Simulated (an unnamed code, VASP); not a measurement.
One calculation of Si2W, two programs

INCAR

```
SYSTEM = Si2W
ALGO     = Normal         ! electronic algorithm
EDIFF    = 1E-6           ! SCF threshold, eV
ENCUT    = 520            ! plane-wave cutoff, eV
ISIF     = 2              ! what is computed and relaxed
ISMEAR   = 0              ! smearing method
LASPH    = .True.         ! aspherical terms in the spheres
LCHARG   = .True.         ! write CHGCAR
LELF     = .True.         ! ELF
LREAL    = .False.        ! projectors in reciprocal space
LVHAR    = .True.       
LWAVE    = .False.        ! write WAVECAR
NBANDS   = 43             ! bands
NELM     = 100            ! most SCF steps
PREC     = Accurate       ! precision mode
SIGMA    = 0.03           ! smearing width, eV
```

KPOINTS

```
k-points
0
Gamma
  9 9 6
  0 0 0
```

The input POSCAR:

```
Si2W
1.0
    4.5515367784      0.0000000000      0.0000000000
   -2.2757683892      3.9417464763      0.0000000000
    0.0000000000      0.0000000000      6.5670079528
Si W
6 3
Direct
    0.8361210222      0.6722420443      0.5000000000
    0.1638789778      0.8361210222      0.8333333333
    0.6722420443      0.8361210222      0.1666666667
    0.1638789778      0.3277579557      0.5000000000
    0.8361210222      0.1638789778      0.8333333333
    0.3277579557      0.1638789778      0.1666666667
    0.0000000000      0.5000000000      0.1666666667
    0.5000000000      0.5000000000      0.8333333333
    0.5000000000      0.0000000000      0.5000000000
```

Input for the unnamed code:

```yaml
crystal:
  lattice:
    - [4.5515367784, 0.0, 0.0]
    - [-2.2757683892, 3.9417464763, 0.0]
    - [0.0, 0.0, 6.5670079528]
  atoms:
    - { symbol: Si, position: [0.8361210222, 0.6722420443, 0.5] }
    - { symbol: Si, position: [0.1638789778, 0.8361210222, 0.8333333333] }
    - { symbol: Si, position: [0.6722420443, 0.8361210222, 0.1666666667] }
    - { symbol: Si, position: [0.1638789778, 0.3277579557, 0.5] }
    - { symbol: Si, position: [0.8361210222, 0.1638789778, 0.8333333333] }
    - { symbol: Si, position: [0.3277579557, 0.1638789778, 0.1666666667] }
    - { symbol: W, position: [0.0, 0.5, 0.1666666667] }
    - { symbol: W, position: [0.5, 0.5, 0.8333333333] }
    - { symbol: W, position: [0.5, 0.0, 0.5] }
basis:
  ecutwfc: 420
kpoints:
  mp_grid: { grid: [9, 9, 6] }
hamiltonian:
  xc: lda
  pseudopotentials: { kind: paw, paw: { folder: soft_1 } }
scf:
  occupations: { method: gaussian, width: 0.03 }
output:
  forces: true
  stress: true
  eigenvalues: true
  write_density: true
  write_potential: true
  elf: true
  volumetric_format: npy
```

Alike in both runs: task single point; functional LDA; k mesh 9 × 9 × 6; occupations gaussian, width 0.03 eV; no spin polarisation.

```csv
,VASP,unnamed code
version,VASP 6.6.1,unnamed code
potentials or method,"VASP PAW LDA potentials, release 64 (Si, W_sv)","scalar-relativistic, plane waves, PAW"
plane-wave cutoff (eV),520,420
valence electrons in the cell,66,66
```

The unnamed code gave:

```
gap on the k mesh at the Fermi level (eV) : 0.12
least direct gap on the mesh (eV)         : 0.68
pressure (GPa)                            : 0.0
rms of the force components (eV/Å)        : 0.000
```

Question: Which values does VASP return?

Answer: gap on the k mesh at the Fermi level (eV): 0.12; least direct gap on the mesh (eV): 0.68; pressure (GPa): 0.7; rms of the force components (eV/Å): 0.004.

The unnamed code warns that its potentials were made for another functional, while VASP's fit it. LDA's correlation is that of Perdew and Zunger in VASP and of Perdew and Wang (1992) in the unnamed code. Atom by atom the forces differ by 0.003 eV/Å (rms over components).

Spin-orbit coupling is off throughout.

Run times:

|  | unnamed code | VASP |
| --- | --- | --- |
| wall time | 17 s | not given |
| run on | 4 threads | 1 core |
| processor | Arm Neoverse N1 | Intel Xeon Platinum 8259CL (Skylake/Cascade Lake) |
| launch command | `dft run input.yaml --threads 4 --pin off --max-ram 8192MiB --backend cpu --events-out ev --progress --plain --runs-dir out` | `mpirun -np 1 vasp_std > vasp.out` |

Each time is that of a single run on a host shared with other jobs, which can slow it. A run may also have computed things that aren't shown. The unnamed code was a development build.
